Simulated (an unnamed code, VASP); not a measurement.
# CoSi: VASP beside the unnamed code

```
Co Si
1.0
     5.04370    0.00000    0.00000
     0.00000    3.72795    0.00000
     0.00000    0.00000    4.38583
Co Si
4 4
Direct
  0.14564 0.14564 0.14564
  0.35436 0.85436 0.64564
  0.64564 0.35436 0.85436
  0.85436 0.64564 0.35436
  0.84333 0.84333 0.84333
  0.65667 0.15667 0.34333
  0.34333 0.65667 0.15667
  0.15667 0.34333 0.65667
```

Change from the starting cell: strain +0.1500 x Voigt [1, -1, 0, 0, 0, 0], atoms carried along.

Alike in both runs: task single point; functional PBEsol; k mesh 10 × 10 × 10; occupations gaussian, width 0.15 eV; no spin polarisation.

```csv
,VASP,unnamed code
version,VASP 6.6.1,unnamed code
potentials or method,"VASP PAW PBE potentials, release 64 (Co, Si)","scalar-relativistic, plane waves, PAW"
plane-wave cutoff (eV),520,420
valence electrons in the cell,52,84
```

|  | VASP | unnamed code | unnamed code less VASP |
| --- | --- | --- | --- |
| gap on the k mesh at the Fermi level (eV) | none | none | - |
| pressure (GPa) | 22.0 | 21.8 | -0.25 |
| traceless stress, the component that is largest in VASP (GPa) | 43.67 | 43.46 | -0.212 |
| rms of the force components (eV/Å) | 0.593 | 0.578 | -0.0150 |

VASP's potentials were made for PBE, not for PBEsol. Atom by atom the forces differ by 0.018 eV/Å (rms over components). A gap of «none» marks a metal or a gap that the smearing closes. With one functional, cell and mesh, what is left measures potentials, basis and numerics. VASP's potentials hold 52 valence electrons a cell and the unnamed code's 84, so a difference there can come from the potentials and not from the codes.

How long it took:

- unnamed code: 13 s of wall time on 2 threads of an AMD EPYC 9R45 (Zen 5), started by `dft run input.yaml --threads 2 --pin off --max-ram 5120MiB --backend cpu --events-out ev --progress --plain --runs-dir out`.

Each time is that of a single run on a host shared with other jobs, which can slow it. A time includes anything else that the run computed. The unnamed code was a development build. These times show the scale of the cost.
